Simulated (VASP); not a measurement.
Set up this calculation in VASP 6.6.1, as the native input.

```
Task                   : single point
Functional             : PBE
Dispersion             : D3(BJ)
Potentials or basis    : VASP PAW PBE potentials, release 64 (Al, N)
Cutoff                 : 600 eV
k mesh                 : 9 × 9 × 6
Occupations            : gaussian, width 0.02 eV
Spin                   : no spin polarisation
Dipole correction      : no
Further INCAR settings : ALGO = Normal; EDIFF = 1e-06; NBANDS = 16
```

The structure of AlN lies in POSCAR:

```
AlN
1.0
    3.1089216036      0.0000000000      0.0000000000
   -1.5544608018      2.6924050871      0.0000000000
    0.0000000000      0.0000000000      4.9779693627
Al N
2 2
Direct
    0.3333333333      0.6666666667     -0.0024413185
    0.6666666667      0.3333333333      0.4975586815
    0.3333333333      0.6666666667      0.3794413185
    0.6666666667      0.3333333333      0.8794413185
```

These files were run (other wordings do the same):

INCAR

```
PREC = Accurate
ENCUT = 600
EDIFF = 1E-6
ISMEAR = 0
SIGMA = 0.02
LREAL = False
LASPH = True
NELM = 120
ALGO = Normal
ISIF = 2
LWAVE = False
LCHARG = False
GGA = PE
IVDW = 12
NBANDS = 16
GGA_COMPAT = False
```

KPOINTS

```
regular mesh
0
Gamma
  9 9 6
```

Potentials or basis: VASP PAW PBE potentials, release 64 (Al, N).

Run with:

```console
$ cat potpaw_PBE.64/Al/POTCAR potpaw_PBE.64/N/POTCAR > POTCAR
$ mpirun -np 1 vasp_std > vasp.out
```

It gave:

```
Pressure                   : -0.3 GPa
Band gap on the k mesh     : 4.23 eV
Dispersion energy per atom : -0.269 eV
```

Wall time 32 s on 1 thread of Intel Xeon 8481C (shared host), peak memory 0.2 GiB.
